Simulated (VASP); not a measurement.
# MgTe in VASP: single point with PBE

Aim: the single point of MgTe with PBE.

All numbers are computed with VASP 6.6.1; they aren't measurements. Logs are shortened: lines on timing, memory, paths and dates and some standing lists are left out, and cuts for length are marked.

## (1) The cell of the first run

The cell holds a slab with vacuum, 12 atoms: a = 4.610 Å, b = 7.497 Å, c = 31.809 Å, α = 90.00°, β = 90.00°, γ = 90.00°.

## (2) Single point, PBE

The input, INCAR:

```
PREC     = Accurate       # precision mode
ENCUT    = 520            # plane-wave cutoff, eV
EDIFF    = 1E-6           # SCF threshold, eV
ISMEAR   = 0              # smearing method
SIGMA    = 0.03           # smearing width, eV
LREAL    = F              # projectors in reciprocal space
LASPH    = T              # aspherical terms in the spheres
NELM     = 120            # most SCF steps
ALGO     = Normal         # electronic algorithm
ISIF     = 2              # what is computed and relaxed
LWAVE    = F              # write WAVECAR
LCHARG   = F              # write CHGCAR
LDIPOL   = T            
IDIPOL   = 3            
DIPOL    = 0.5 0.5 0.500
GGA      = PE             # functional
NBANDS   = 36             # bands
GGA_COMPAT= F            
NELMDL   = -8
```

The input, KPOINTS:

```
regular mesh
0
Gamma
  6 4 1
```

The input, POSCAR:

```
MgTe
1.0
    4.6096406700      0.0000000000      0.0000000000
    0.0000000000      7.4969980128      0.0000000000
    0.0000000000      0.0000000000     31.8092972690
Mg Te
6 6
Direct
    0.5000000000     -0.0527434034      0.3759301398
    1.0000000000      0.5204918719      0.3903934518
    1.0000000000      0.0158950107      0.4821730791
    0.5000000000      0.5158952496      0.5178271144
    0.5000000000      0.0204910965      0.6096066138
    1.0000000000      0.4472577362      0.6240701579
    0.5000000000      0.6127097922      0.3458108460
    1.0000000000      0.1342298372      0.3974017445
    1.0000000000      0.6384159256      0.4762112097
    0.5000000000      0.1384171664      0.5237885508
    0.5000000000      0.6342296648      0.6025985116
    1.0000000000      0.1127100524      0.6541891540
```

Potentials or basis: VASP PAW PBE potentials, release 64 (Mg, Te).

Command:

```bash
$ cat potpaw_PBE.64/Mg/POTCAR potpaw_PBE.64/Te/POTCAR > POTCAR
$ mpirun -np 1 vasp_std > vasp.out
```

OUTCAR:

```text
PREC = Accurate
   ENCUT = 520
   EDIFF = 1E-6
   ISMEAR = 0
   LREAL = F
   LASPH = T
   NELM = 120
   ISIF = 2
   GGA = PE
   NELMDL = -8

 ion  position               nearest neighbor table
   1  0.500  0.947  0.376-   7 2.68   8 2.78   8 2.78
   2  0.000  0.520  0.390-   7 2.79   7 2.79   9 2.87   8 2.90
   3  0.000  0.016  0.482-  10 2.81  10 2.81   9 2.84   8 2.84
   4  0.500  0.516  0.518-   9 2.81   9 2.81  10 2.84  11 2.84
   5  0.500  0.020  0.610-  12 2.79  12 2.79  10 2.87  11 2.90
   6  0.000  0.447  0.624-  12 2.68  11 2.78  11 2.78
   7  0.500  0.613  0.346-   1 2.68   2 2.79   2 2.79
   8  0.000  0.134  0.397-   1 2.78   1 2.78   3 2.84   2 2.90
   9  0.000  0.638  0.476-   4 2.81   4 2.81   3 2.84   2 2.87
  10  0.500  0.138  0.524-   3 2.81   3 2.81   4 2.84   5 2.87
  11  0.500  0.634  0.603-   6 2.78   6 2.78   4 2.84   5 2.90
  12  0.000  0.113  0.654-   6 2.68   5 2.79   5 2.79

  LATTYP: Found a simple orthorhombic cell.
 ALAT       =     4.6096406700
 B/A-ratio  =     1.6263736264
 C/A-ratio  =     6.9006023563

  Lattice vectors:

 A1 = (   4.6096406700,   0.0000000000,   0.0000000000)
 A2 = (   0.0000000000,   7.4969980128,   0.0000000000)
 A3 = (   0.0000000000,   0.0000000000,  31.8092972690)

Analysis of symmetry for initial positions (statically):
=====================================================================
 Subroutine PRICEL returns:
 Original cell was already a primitive cell.

 Routine SETGRP: Setting up the symmetry group for a
 simple orthorhombic supercell.

 Subroutine GETGRP returns: Found  4 space group operations
 (whereof  2 operations were pure point group operations)
 out of a pool of  8 trial point group operations.

The static configuration has the point symmetry C_1h.
 The point group associated with its full space group is C_2v.

Analysis of symmetry for dynamics (positions and initial velocities):
=====================================================================
 Subroutine PRICEL returns:
 Original cell was already a primitive cell.

 Routine SETGRP: Setting up the symmetry group for a
 simple orthorhombic supercell.

 Subroutine GETGRP returns: Found  4 space group operations
 (whereof  2 operations were pure point group operations)
 out of a pool of  8 trial point group operations.

The dynamic configuration has the point symmetry C_1h.
 The point group associated with its full space group is C_2v.

 Subroutine INISYM returns: Found  4 space group operations
 (whereof  2 operations are pure point group operations),
 and found     1 'primitive' translations

----------------------------------------------------------------------------------------

                                     Primitive cell

  volume of cell :    1099.2805

  direct lattice vectors                    reciprocal lattice vectors
     4.609640670  0.000000000  0.000000000     0.216936649  0.000000000  0.000000000
     0.000000000  7.496998013  0.000000000     0.000000000  0.133386723  0.000000000
     0.000000000  0.000000000 31.809297269     0.000000000  0.000000000  0.031437350

  length of vectors
     4.609640670  7.496998013 31.809297269     0.216936649  0.133386723  0.031437350

  position of ions in fractional coordinates (direct lattice)
     0.500000000  0.947256597  0.375930140
     0.000000000  0.520491872  0.390393452
     0.000000000  0.015895011  0.482173079
     0.500000000  0.515895250  0.517827114
     0.500000000  0.020491097  0.609606614
     0.000000000  0.447257736  0.624070158
     0.500000000  0.612709792  0.345810846
     0.000000000  0.134229837  0.397401745
     0.000000000  0.638415926  0.476211210
     0.500000000  0.138417166  0.523788551
     0.500000000  0.634229665  0.602598512
     0.000000000  0.112710052  0.654189154

  ion indices of the primitive-cell ions
   primitive index   ion index
                 1           1
                 2           2
                 3           3
                 4           4
                 5           5
                 6           6
                 7           7
                 8           8
                 9           9
                10          10
                11          11
                12          12

----------------------------------------------------------------------------------------

 KPOINTS: regular mesh

Automatic generation of k-mesh.
 Grid dimensions read from file:
 generate k-points for:    6    4    1

 Generating k-lattice:

  Cartesian coordinates                     Fractional coordinates (reciprocal lattice)
     0.036156108  0.000000000  0.000000000     0.166666667  0.000000000  0.000000000
     0.000000000  0.033346681  0.000000000     0.000000000  0.250000000  0.000000000
     0.000000000  0.000000000  0.031437350     0.000000000  0.000000000  1.000000000

  Length of vectors
     0.036156108  0.033346681  0.031437350

  Shift w.r.t. Gamma in fractional coordinates (k-lattice)
     0.000000000  0.000000000  0.000000000

 Subroutine IBZKPT returns following result:
 ===========================================

 Found     12 irreducible k-points:

 Following reciprocal coordinates:
            Coordinates               Weight
  0.000000  0.000000  0.000000      1.000000
  0.166667  0.000000  0.000000      2.000000
  0.333333  0.000000  0.000000      2.000000
  0.500000  0.000000  0.000000      1.000000
  0.000000  0.250000  0.000000      2.000000
  0.166667  0.250000  0.000000      4.000000
  0.333333  0.250000  0.000000      4.000000
  0.500000  0.250000  0.000000      2.000000
  0.000000  0.500000  0.000000      1.000000
  0.166667  0.500000  0.000000      2.000000
  0.333333  0.500000  0.000000      2.000000
  0.500000  0.500000  0.000000      1.000000
   k-points           NKPTS =     12   k-points in BZ     NKDIM =     12   number of bands    NBANDS=     36
   number of dos      NEDOS =    301   number of ions     NIONS =     12
   total plane-waves  NPLWV = 483840
   dimension x,y,z NGX =    36 NGY =   56 NGZ =  240
   dimension x,y,z NGXF=    72 NGYF=  112 NGZF=  480
   ions per type =               6   6
   NGX,Y,Z   is equivalent  to a cutoff of  12.98, 12.42, 12.54 a.u.
   NGXF,Y,Z  is equivalent  to a cutoff of  25.97, 24.84, 25.09 a.u.
 SYSTEM =  unknown system
   PREC   = accura    normal or accurate (medium, high low for compatibility)
   ISTART =      0    job   : 0-new  1-cont  2-samecut
   ICHARG =      2    charge: 1-file 2-atom 10-const
   ISPIN  =      1    spin polarized calculation?
   LNONCOLLINEAR =      F non collinear calculations
   LSORBIT =      F    spin-orbit coupling
   LASPH  =      T    aspherical Exc in radial PAW
   ENCUT  =  520.0 eV  38.22 Ry    6.18 a.u.   8.57 13.94 59.14*2*pi/ulx,y,z
   NELM   =    120;   NELMIN=  2; NELMDL= -8     # of ELM steps
   EDIFF  = 0.1E-05   stopping-criterion for ELM
   LREAL  =      F    real-space projection
   EDIFFG = 0.1E-04   stopping-criterion for IOM
   NSW    =      0    number of steps for IOM
   IBRION =     -1    ionic relax: 0-MD 1-quasi-New 2-CG
   NFREE  =      0    steps in history (QN), initial steepest desc. (CG)
   ISIF   =      2    stress and relaxation
   ISYM   =      2    0-nonsym 1-usesym 2-fastsym
   POTIM  = 0.5000    time-step for ionic-motion
   TEBEG  =    0.0;   TEEND  =   0.0 temperature during run
   PSTRESS=    0.0 pullay stress
   NELECT =      48.0000    total number of electrons
   NUPDOWN=      -1.0000    fix difference up-down
   EMIN   =  10.00;   EMAX   =-10.00  energy-range for DOS
   EFERMI =   0.00;   METHOD = LEGACY
   ISMEAR =     0;   SIGMA  =   0.03  broadening in eV -4-tet -1-fermi 0-gaus
   EFERMI_NEDOS =   21; number of points for ismear=-14 and -15
   IALGO  =     38    algorithm
   IMIX   =      4    mixing-type and parameters
     AMIX     =   0.40;   BMIX     =  1.00
     AMIX_MAG =   1.60;   BMIX_MAG =  1.00
  volume/ion in A,a.u.               =      91.61       618.19
  Fermi-wavevector in a.u.,A,eV,Ry     =   0.576482  1.089393  4.521644  0.332331
  Thomas-Fermi vector in A             =   1.619000
   LORBIT       =      0    0 simple, 1 ext, 2 COOP (PROOUT), +10 PAW based schemes
   GGA     = PE    functional components
   LHFCALC =     F    Hartree Fock is set to
   AEXX    =    0.0000 exact exchange contribution
   IVDW    =     0    specifies the selected vdW correction
   LEPSILON=     F    determine dielectric tensor
   LRPA    =     F    only Hartree local field effects (RPA)
 non-spin polarized calculation
 Gauss-broadening in eV      SIGMA  =   0.03
  energy-cutoff  :      520.00
  volume of cell :     1099.28
 maximum number of plane-waves:     29692
 NGX is ok and might be reduce to    36
   NGX = 17   NGY = 27   NGZ =119

 number of electron      48.0000000 magnetization

 dipolmoment           0.000000      0.000000      0.000130 electrons x Angstroem

 Free energy of the ion-electron system (eV)
  ---------------------------------------------------
  ext. energy  EPLUGINS =         0.00000000
  ---------------------------------------------------
  free energy    TOTEN  =       -37.20436162 eV

  energy without entropy =      -37.20436162  energy(sigma->0) =      -37.20436162

 E-fermi :  -2.7678     XC(G=0):  -3.2773

 val. band max:       -2.9428128536   @ k =   0.0000   0.0000   0.0000
 cond. band min:      -0.5252220530   @ k =   0.0000   0.0000   0.0000
 fundamental gap:      2.4175908006
 Fermi energy:        -2.7677769386

 k-point     1 :       0.0000    0.0000    0.0000
  band No.  band energies     occupation
      1     -13.0853      2.00000
      2     -12.8729      2.00000
      3     -12.6428      2.00000
      4     -12.5137      2.00000
      5     -12.0900      2.00000
      6     -12.0725      2.00000
[... 28 lines left out ...]
     35       2.3312      0.00000
     36       2.5104      0.00000
[... 398 lines left out ...]
      6     -11.9322      2.00000
[... 28 lines left out ...]
     35       1.8378      0.00000
     36       1.8380      0.00000

------------------------ aborting loop because EDIFF is reached ----------------------------------------

 vacuum level on the upper side and lower side of the slab       (xc-potential included)        -0.009        -0.010

  FORCE on cell =-STRESS in cart. coord.  units (eV):
  Direction    XX          YY          ZZ          XY          YZ          ZX
  --------------------------------------------------------------------------------------
  -------------------------------------------------------------------------------------
  Total       -1.2471819     -0.5758575     -0.0305781      0.0000000      0.0000000      0.0000000
  in kB       -1.8177403     -0.8392996     -0.0445669      0.0000000      0.0000000      0.0000000
  external PRESSURE =      -0.9005356 kB  Pullay stress =       0.0000000 kB

 VOLUME and BASIS-vectors are now :
 -----------------------------------------------------------------------------
  energy-cutoff  :      520.00
  volume of cell :     1099.28
      direct lattice vectors                 reciprocal lattice vectors
     4.609640670  0.000000000  0.000000000     0.216936649  0.000000000  0.000000000
     0.000000000  7.496998013  0.000000000     0.000000000  0.133386723  0.000000000
     0.000000000  0.000000000 31.809297269     0.000000000  0.000000000  0.031437350

 POSITION                                       TOTAL-FORCE (eV/Angst)
 -----------------------------------------------------------------------------------
      2.30482      7.10158     11.95807         0.000000     -0.000451      0.001919
      0.00000      3.90213     12.41814         0.000000     -0.000436      0.001146
      0.00000      0.11916     15.33759         0.000000     -0.000482     -0.001082
      2.30482      3.86767     16.47172         0.000000     -0.000482      0.001082
      2.30482      0.15362     19.39116         0.000000     -0.000436     -0.001146
      0.00000      3.35309     19.85123         0.000000     -0.000451     -0.001919
      2.30482      4.59348     11.00000         0.000000     -0.005176     -0.001426
      0.00000      1.00632     12.64107         0.000000      0.006514      0.001383
      0.00000      4.78620     15.14794         0.000000      0.000031      0.001463
      2.30482      1.03771     16.66135         0.000000      0.000031     -0.001463
      2.30482      4.75482     19.16824         0.000000      0.006514     -0.001383
      0.00000      0.84499     20.80930         0.000000     -0.005176      0.001426
 -----------------------------------------------------------------------------------
    total drift:                               -0.000000      0.002285      0.008313

  FREE ENERGIE OF THE ION-ELECTRON SYSTEM (eV)
  ---------------------------------------------------
  free  energy   TOTEN  =       -37.2043616152 eV

  energy  without entropy=      -37.2043616152  energy(sigma->0) =      -37.20436162

 vacuum level on the upper side and lower side of the slab         2.855         2.854
```

Run time: 21 min. Hardware: 1 thread of Oxide Virtual Turin-like, shared host; peak memory 1.1 GiB.

Results:

| Property | Result |
| --- | --- |
| Free energy | -37.2044 eV |
| Largest force | 0.007 eV/Å |
| Band gap on the k mesh | 2.42 eV |

Forces in eV/Å, atoms in the order of the input:
```
Mg   0.000  0.000  0.002
Mg   0.000  0.000  0.001
Mg   0.000  0.000 -0.001
Mg   0.000  0.000  0.001
Mg   0.000  0.000 -0.001
Mg   0.000  0.000 -0.002
Te   0.000 -0.005 -0.001
Te   0.000  0.007  0.001
Te   0.000  0.000  0.001
Te   0.000  0.000 -0.001
Te   0.000  0.007 -0.001
Te   0.000 -0.005  0.001
```

Levels at points of the mesh, in eV from the valence-band top:
| k point | band 21 | band 22 | band 23 | band 24 | band 25 | band 26 | band 27 | band 28 |
| --- | --- | --- | --- | --- | --- | --- | --- | --- |
| (0.00, 0.00, 0.00) | -0.17 | -0.13 | -0.07 | 0.00 | 2.42 | 2.87 | 3.13 | 3.43 |
| (0.50, 0.00, 0.00) | -0.73 | -0.73 | -0.24 | -0.24 | 3.16 | 3.16 | 3.63 | 3.63 |
| (0.00, 0.50, 0.00) | -0.16 | -0.16 | -0.16 | -0.16 | 2.99 | 2.99 | 3.42 | 3.42 |
| (0.50, 0.50, 0.00) | -0.58 | -0.58 | -0.31 | -0.31 | 3.09 | 3.09 | 3.46 | 3.46 |

Caveat: spin-orbit coupling is left out, which moves the levels of the heavy elements.
